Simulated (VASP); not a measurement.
## InGa3As4: single point with PBE

The system is InGa3As4.

```
Ga As In
1.0
     4.07990    0.00000    0.00000
     0.00000    4.07990    0.00000
     0.00000    0.00000   11.58761
Ga As In
3 4 1
Direct
  0.00000 0.00000 0.75936
  0.50000 0.50000 0.00000
  0.00000 0.00000 0.24064
  0.00000 0.50000 0.87976
  0.50000 0.00000 0.12024
  0.00000 0.50000 0.35979
  0.50000 0.00000 0.64021
  0.50000 0.50000 0.50000
```

| Quantity | Value |
| --- | --- |
| Program | VASP 6.6.1 |
| Task | single point |
| Functional | PBE |
| Potentials or basis | VASP PAW PBE potentials, release 64 (Ga_d, As_d, In_d) |
| Cutoff | 510 eV |
| k mesh | 6 × 6 × 2 |
| Occupations | fermi-dirac, width 0.02 eV |
| Spin | no spin polarisation |
| Dipole correction | no |
| Further INCAR settings | ALGO = Normal; EDIFF = 1e-06; NBANDS = 66 |

The pressure is 2.6 GPa. The largest force is 0.014 eV/Å. The band gap on the k mesh is 0.12 eV.

Forces on the atoms (eV/Å):
```
Ga   0.000  0.000 -0.002
Ga   0.000  0.000  0.000
Ga   0.000  0.000  0.002
As   0.000  0.000 -0.004
As   0.000  0.000  0.004
As   0.000  0.000  0.014
As   0.000  0.000 -0.014
In   0.000  0.000  0.000
```

Levels at points of the mesh, in eV from the valence-band top:
```csv
k point,band 53,band 54,band 55,band 56,band 57,band 58,band 59,band 60
"(0.00, 0.00, 0.00)",-1.43,-0.11,0.00,0.00,0.12,1.40,1.53,2.05
"(0.50, 0.00, 0.00)",-1.30,-1.13,-1.12,-0.65,0.76,0.95,2.36,2.86
"(0.50, 0.50, 0.00)",-2.66,-2.57,-2.57,-2.47,1.46,1.46,1.62,1.83
"(0.00, 0.00, 0.50)",-0.78,-0.78,-0.46,-0.46,1.40,1.41,1.79,2.04
"(0.50, 0.00, 0.50)",-1.35,-1.34,-1.31,-0.66,1.73,1.81,1.86,2.32
"(0.50, 0.50, 0.50)",-2.91,-2.89,-2.86,-2.86,2.44,2.44,2.56,2.56
```

Wall time 4.5 min on 1 thread of Intel(R) Xeon(R) Platinum 8488C (Sapphire Rapids) (shared host), peak memory 0.37 GiB.

Caveat: semilocal functionals underestimate gaps, and a narrow one can read as zero; spin-orbit coupling is left out, which moves the levels of the heavy elements.
